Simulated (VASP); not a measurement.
AlP, 2 atoms in the cell. The cell holds a slab with vacuum, 2 atoms: a = 3.871 Å, b = 3.871 Å, c = 28.000 Å, α = 90.00°, β = 90.00°, γ = 120.00°. 

| Quantity | Value |
| --- | --- |
| Program | VASP 6.6.1 |
| Task | single point |
| Functional | PBE |
| Dispersion | D3(BJ) |
| Potentials or basis | VASP PAW PBE potentials, release 64 (Al, P) |
| Cutoff | 400 eV |
| k mesh | 9 × 9 × 1 |
| Occupations | gaussian, width 0.02 eV |
| Spin | no spin polarisation |
| Dipole correction | yes |
| Further INCAR settings | ALGO = Normal; EDIFF = 1e-06; NBANDS = 11; NELMDL = -8 |

Potentials or basis: VASP PAW PBE potentials, release 64 (Al, P).

Launch:

```bash
$ cat potpaw_PBE.64/Al/POTCAR potpaw_PBE.64/P/POTCAR > POTCAR
$ mpirun -np 1 vasp_std > vasp.out
```

Hardware: 1 thread of AMD EPYC (Zen 3) (shared host).

Question: How long does it take, and how much memory?

Answer: Run time: 2.1 min on 1 thread of AMD EPYC (Zen 3), on a shared host, peak memory 0.35 GiB. Counts: scf iterations 25, k points 12.
